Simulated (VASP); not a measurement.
# FrF (Pm-3m) in VASP: further runs

Runs on FrF. Level: PBEsol. Tasks: single point.

Program: VASP 6.6.1. These are calculated values, not measurements. Logs are shortened: lines on timing, memory, paths and dates and some standing lists are left out, and cuts for length are marked.

## Step 1: The cell of the first run

The structure is cubic, space group Pm-3m (No. 221). Conventional cell: a = 3.649 Å, b = 3.649 Å, c = 3.649 Å, α = 90.00°, β = 90.00°, γ = 90.00°. Within 4.2 Å of Fr (site symmetry m-3m) lie 8 F at 3.16 Å and 6 Fr at 3.65 Å. Within 4.2 Å of F (site symmetry m-3m) lie 8 Fr at 3.16 Å and 6 F at 3.65 Å.

## Step 2: Single point, PBEsol (24.30 Å³/atom)

The input, INCAR:

```
PREC = Accurate
ENCUT = 600
EDIFF = 1E-6
ISMEAR = 0
SIGMA = 0.05
LREAL = F
LASPH = T
NELM = 120
ALGO = Normal
ISIF = 2
LWAVE = F
LCHARG = T
GGA = PS
LELF = T
LVHAR = T
NBANDS = 15
GGA_COMPAT = F
```

The input, KPOINTS:

```
regular mesh
0
Gamma
  6 6 6
```

The input, POSCAR:

```
FrF
1.0
    3.6493695793      0.0000000000      0.0000000000
    0.0000000000      3.6493695793      0.0000000000
    0.0000000000      0.0000000000      3.6493695793
Fr F
1 1
Direct
    0.0000000000      0.0000000000      0.0000000000
    0.5000000000      0.5000000000      0.5000000000
```

Potentials or basis: VASP PAW PBE potentials, release 64 (Fr_sv, F).

Launch:

```console
cat potpaw_PBE.64/Fr_sv/POTCAR potpaw_PBE.64/F/POTCAR > POTCAR
mpirun -np 1 vasp_std > vasp.out
```

OUTCAR:

```text
PREC = Accurate
   ENCUT = 600
   EDIFF = 1E-6
   ISMEAR = 0
   LREAL = F
   LASPH = T
   NELM = 120
   ISIF = 2
   GGA = PS

 ion  position               nearest neighbor table
   1  0.000  0.000  0.000-
   2  0.500  0.500  0.500-

  LATTYP: Found a simple cubic cell.
 ALAT       =     3.6493695793

  Lattice vectors:

 A1 = (   3.6493695793,   0.0000000000,   0.0000000000)
 A2 = (   0.0000000000,   3.6493695793,   0.0000000000)
 A3 = (   0.0000000000,   0.0000000000,   3.6493695793)

Analysis of symmetry for initial positions (statically):
=====================================================================
 Subroutine PRICEL returns:
 Original cell was already a primitive cell.

 Routine SETGRP: Setting up the symmetry group for a
 simple cubic supercell.

 Subroutine GETGRP returns: Found 48 space group operations
 (whereof 48 operations were pure point group operations)
 out of a pool of 48 trial point group operations.

The static configuration has the point symmetry O_h .

Analysis of symmetry for dynamics (positions and initial velocities):
=====================================================================
 Subroutine PRICEL returns:
 Original cell was already a primitive cell.

 Routine SETGRP: Setting up the symmetry group for a
 simple cubic supercell.

 Subroutine GETGRP returns: Found 48 space group operations
 (whereof 48 operations were pure point group operations)
 out of a pool of 48 trial point group operations.

The dynamic configuration has the point symmetry O_h .

 Subroutine INISYM returns: Found 48 space group operations
 (whereof 48 operations are pure point group operations),
 and found     1 'primitive' translations

----------------------------------------------------------------------------------------

                                     Primitive cell

  volume of cell :      48.6019

  direct lattice vectors                    reciprocal lattice vectors
     3.649369579  0.000000000  0.000000000     0.274019931  0.000000000  0.000000000
     0.000000000  3.649369579  0.000000000     0.000000000  0.274019931  0.000000000
     0.000000000  0.000000000  3.649369579     0.000000000  0.000000000  0.274019931

  length of vectors
     3.649369579  3.649369579  3.649369579     0.274019931  0.274019931  0.274019931

  position of ions in fractional coordinates (direct lattice)
     0.000000000  0.000000000  0.000000000
     0.500000000  0.500000000  0.500000000

  ion indices of the primitive-cell ions
   primitive index   ion index
                 1           1
                 2           2

----------------------------------------------------------------------------------------

 KPOINTS: regular mesh

Automatic generation of k-mesh.
 Grid dimensions read from file:
 generate k-points for:    6    6    6

 Generating k-lattice:

  Cartesian coordinates                     Fractional coordinates (reciprocal lattice)
     0.045669988  0.000000000  0.000000000     0.166666667  0.000000000  0.000000000
     0.000000000  0.045669988  0.000000000     0.000000000  0.166666667  0.000000000
     0.000000000  0.000000000  0.045669988     0.000000000  0.000000000  0.166666667

  Length of vectors
     0.045669988  0.045669988  0.045669988

  Shift w.r.t. Gamma in fractional coordinates (k-lattice)
     0.000000000  0.000000000  0.000000000

 Subroutine IBZKPT returns following result:
 ===========================================

 Found     20 irreducible k-points:

 Following reciprocal coordinates:
            Coordinates               Weight
  0.000000  0.000000  0.000000      1.000000
  0.166667  0.000000  0.000000      6.000000
  0.333333  0.000000  0.000000      6.000000
  0.500000  0.000000  0.000000      3.000000
  0.166667  0.166667  0.000000     12.000000
  0.333333  0.166667  0.000000     24.000000
[... 12 lines left out ...]
  0.500000  0.500000  0.333333      6.000000
  0.500000  0.500000  0.500000      1.000000
   k-points           NKPTS =     20   k-points in BZ     NKDIM =     20   number of bands    NBANDS=     15
   number of dos      NEDOS =    301   number of ions     NIONS =      2
   total plane-waves  NPLWV =  27000
   dimension x,y,z NGX =    30 NGY =   30 NGZ =   30
   dimension x,y,z NGXF=    60 NGYF=   60 NGZF=   60
   ions per type =               1   1
   NGX,Y,Z   is equivalent  to a cutoff of  13.67, 13.67, 13.67 a.u.
   NGXF,Y,Z  is equivalent  to a cutoff of  27.33, 27.33, 27.33 a.u.
 SYSTEM =  unknown system
   PREC   = accura    normal or accurate (medium, high low for compatibility)
   ISTART =      0    job   : 0-new  1-cont  2-samecut
   ICHARG =      2    charge: 1-file 2-atom 10-const
   ISPIN  =      1    spin polarized calculation?
   LNONCOLLINEAR =      F non collinear calculations
   LSORBIT =      F    spin-orbit coupling
   LASPH  =      T    aspherical Exc in radial PAW
   ENCUT  =  600.0 eV  44.10 Ry    6.64 a.u.   7.29  7.29  7.29*2*pi/ulx,y,z
   NELM   =    120;   NELMIN=  2; NELMDL= -5     # of ELM steps
   EDIFF  = 0.1E-05   stopping-criterion for ELM
   LREAL  =      F    real-space projection
   EDIFFG = 0.1E-04   stopping-criterion for IOM
   NSW    =      0    number of steps for IOM
   IBRION =     -1    ionic relax: 0-MD 1-quasi-New 2-CG
   NFREE  =      0    steps in history (QN), initial steepest desc. (CG)
   ISIF   =      2    stress and relaxation
   ISYM   =      2    0-nonsym 1-usesym 2-fastsym
   POTIM  = 0.5000    time-step for ionic-motion
   TEBEG  =    0.0;   TEEND  =   0.0 temperature during run
   PSTRESS=    0.0 pullay stress
   NELECT =      16.0000    total number of electrons
   NUPDOWN=      -1.0000    fix difference up-down
   EMIN   =  10.00;   EMAX   =-10.00  energy-range for DOS
[... 5 lines left out ...]
     AMIX     =   0.40;   BMIX     =  1.00
     AMIX_MAG =   1.60;   BMIX_MAG =  1.00
  volume/ion in A,a.u.               =      24.30       163.99
  Fermi-wavevector in a.u.,A,eV,Ry     =   1.130395  2.136137 17.385434  1.277793
  Thomas-Fermi vector in A             =   2.267092
   LORBIT       =      0    0 simple, 1 ext, 2 COOP (PROOUT), +10 PAW based schemes
   GGA     = PS    functional components
   LHFCALC =     F    Hartree Fock is set to
   AEXX    =    0.0000 exact exchange contribution
   IVDW    =     0    specifies the selected vdW correction
   LEPSILON=     F    determine dielectric tensor
   LRPA    =     F    only Hartree local field effects (RPA)
 non-spin polarized calculation
 Gauss-broadening in eV      SIGMA  =   0.05
  energy-cutoff  :      600.00
  volume of cell :       48.60
 maximum number of plane-waves:      1647
 NGX is ok and might be reduce to    30
   NGX = 15   NGY = 15   NGZ = 15

 number of electron      15.9999985 magnetization

 Free energy of the ion-electron system (eV)
  ---------------------------------------------------
  ext. energy  EPLUGINS =         0.00000000
  ---------------------------------------------------
  free energy    TOTEN  =        -7.73720637 eV

  energy without entropy =       -7.73720637  energy(sigma->0) =       -7.73720637

 E-fermi :   0.1687     XC(G=0):  -9.6370

 val. band max:       -0.0487327295   @ k =   0.0000   0.0000   0.0000
 cond. band min:       5.3560639039   @ k =   0.0000   0.0000   0.0000
 fundamental gap:      5.4047966334
 Fermi energy:         0.1687066393

 k-point     1 :       0.0000    0.0000    0.0000
  band No.  band energies     occupation
      1     -21.1446      2.00000
      2     -18.7396      2.00000
      3      -3.7732      2.00000
      4      -3.7732      2.00000
      5      -3.7732      2.00000
      6      -0.0487      2.00000
      7      -0.0487      2.00000
      8      -0.0487      2.00000
      9       5.3561      0.00000
     10       6.1256      0.00000
     11       6.1256      0.00000
     12      14.3558      0.00000
     13      14.3558      0.00000
     14      14.3558      0.00000
     15      14.5677      0.00000

 k-point     2 :       0.1667    0.0000    0.0000
  band No.  band energies     occupation
      1     -21.0668      2.00000
      2     -18.7710      2.00000
      3      -4.4005      2.00000
      4      -3.6493      2.00000
      5      -3.6493      2.00000
      6      -0.4229      2.00000
      7      -0.1548      2.00000
      8      -0.1548      2.00000
      9       6.0356      0.00000
     10       6.3308      0.00000
     11       7.4801      0.00000
     12      12.8562      0.00000
     13      12.8562      0.00000
     14      13.1825      0.00000
     15      14.3753      0.00000

 k-point     3 :       0.3333    0.0000    0.0000
  band No.  band energies     occupation
      1     -20.8976      2.00000
      2     -18.8455      2.00000
      3      -5.4396      2.00000
      4      -3.3676      2.00000
      5      -3.3676      2.00000
      6      -0.9263      2.00000
      7      -0.4059      2.00000
      8      -0.4059      2.00000
      9       6.8581      0.00000
     10       7.0307      0.00000
     11      10.7944      0.00000
     12      11.4561      0.00000
     13      11.7264      0.00000
     14      11.7264      0.00000
     15      12.9070      0.00000

 k-point     4 :       0.5000    0.0000    0.0000
  band No.  band energies     occupation
      1     -20.8049      2.00000
      2     -18.8904      2.00000
      3      -5.8855      2.00000
      4      -3.2026      2.00000
      5      -3.2026      2.00000
      6      -1.1245      2.00000
      7      -0.5581      2.00000
      8      -0.5581      2.00000
      9       7.2367      0.00000
     10       7.6178      0.00000
     11      10.6301      0.00000
     12      11.3395      0.00000
     13      11.3395      0.00000
     14      11.6460      0.00000
     15      14.0599      0.00000
[... 235 lines left out ...]
 k-point    18 :       0.5000    0.3333    0.3333
  band No.  band energies     occupation
      1     -20.4673      2.00000
      2     -18.8280      2.00000
      3      -5.6321      2.00000
      4      -5.1171      2.00000
      5      -4.8836      2.00000
      6      -1.0643      2.00000
      7      -0.7111      2.00000
      8      -0.6099      2.00000
      9       7.6637      0.00000
     10       8.3788      0.00000
     11       8.8626      0.00000
     12      12.3631      0.00000
     13      12.4808      0.00000
     14      14.2501      0.00000
     15      14.8459      0.00000

 k-point    19 :       0.5000    0.5000    0.3333
  band No.  band energies     occupation
      1     -20.4096      2.00000
      2     -18.8191      2.00000
      3      -5.5094      2.00000
      4      -5.5094      2.00000
      5      -4.8128      2.00000
      6      -1.0537      2.00000
      7      -0.9299      2.00000
      8      -0.9299      2.00000
      9       7.5739      0.00000
     10       8.4934      0.00000
     11       8.4934      0.00000
     12      12.5516      0.00000
     13      13.7697      0.00000
     14      14.9688      0.00000
     15      14.9688      0.00000

 k-point    20 :       0.5000    0.5000    0.5000
  band No.  band energies     occupation
      1     -20.3525      2.00000
      2     -18.8112      2.00000
      3      -5.3100      2.00000
      4      -5.3100      2.00000
      5      -5.3100      2.00000
      6      -1.2244      2.00000
      7      -1.2244      2.00000
      8      -1.2244      2.00000
      9       8.1609      0.00000
     10       8.1609      0.00000
     11       8.1609      0.00000
     12      13.1057      0.00000
     13      15.0743      0.00000
     14      15.0743      0.00000
     15      15.0743      0.00000

------------------------ aborting loop because EDIFF is reached ----------------------------------------

  FORCE on cell =-STRESS in cart. coord.  units (eV):
  Direction    XX          YY          ZZ          XY          YZ          ZX
  --------------------------------------------------------------------------------------
  -------------------------------------------------------------------------------------
  Total        0.3550928      0.3550928      0.3550928      0.0000000      0.0000000      0.0000000
  in kB       11.7057414     11.7057414     11.7057414      0.0000000      0.0000000      0.0000000
  external PRESSURE =      11.7057414 kB  Pullay stress =       0.0000000 kB

 VOLUME and BASIS-vectors are now :
 -----------------------------------------------------------------------------
  energy-cutoff  :      600.00
  volume of cell :       48.60
      direct lattice vectors                 reciprocal lattice vectors
     3.649369579  0.000000000  0.000000000     0.274019931  0.000000000  0.000000000
     0.000000000  3.649369579  0.000000000     0.000000000  0.274019931  0.000000000
     0.000000000  0.000000000  3.649369579     0.000000000  0.000000000  0.274019931

 POSITION                                       TOTAL-FORCE (eV/Angst)
 -----------------------------------------------------------------------------------
      0.00000      0.00000      0.00000         0.000000      0.000000      0.000000
      1.82468      1.82468      1.82468         0.000000      0.000000      0.000000
 -----------------------------------------------------------------------------------
    total drift:                                0.000000      0.000000      0.000000

  FREE ENERGIE OF THE ION-ELECTRON SYSTEM (eV)
  ---------------------------------------------------
  free  energy   TOTEN  =        -7.7372063659 eV

  energy  without entropy=       -7.7372063659  energy(sigma->0) =       -7.73720637
```

Wall time 14 s (1 thread of Intel Xeon Platinum 8488C (Sapphire Rapids), shared host); peak memory 0.19 GiB.

What came out:

- Free energy: -7.7372 eV
- Pressure: 1.2 GPa
- Band gap on the k mesh: 5.40 eV

Caveat: the PAW data sets were made with another functional, which shifts forces and pressure a little; spin-orbit coupling is left out, which moves the levels of the heavy elements.

(Part 1 of 3 ends here.)
